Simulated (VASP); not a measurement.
Runs of VASP 6.6.1 on Sr. The structure is that of space group Fm-3m (No. 225), or close to it. The cells are those of the table. 

| task | cell | k mesh | pressure (GPa) |
| --- | --- | --- | --- |
| single point | a = 4.203 Å, angles 60.0°, 1 atom | 13 × 13 × 13 | (a) |
| single point | a = 4.161 Å, angles 60.0°, 1 atom | 13 × 13 × 13 | 0.2 |
| single point | a = 4.182 Å, angles 60.0°, 1 atom | 13 × 13 × 13 | 0.0 |
| relaxation of cell and atoms | relaxed from a = 4.303 Å, angles 60.0°, 1 atom | 12 × 12 × 12 | 0.0 |

Alike in all rows: level PBEsol; potentials or basis VASP PAW PBE potentials, release 64 (Sr_sv); no spin polarisation; cutoff (eV) 500; smearing methfessel-paxton 0.05 eV.

**Question.** Fill in the values left out.

**Answer.** (a) -0.2.

Caveats: the PAW data sets were made with another functional, which shifts forces and pressure a little.

Wall times: PBEsol single point (3 runs), 32 to 51 s each; PBEsol cell relaxation, 72 s. They ran on one MPI rank of Intel Xeon (Emerald Rapids) or Intel Xeon 8481C. Each time covers all that its run computed. The hosts were shared with other jobs.
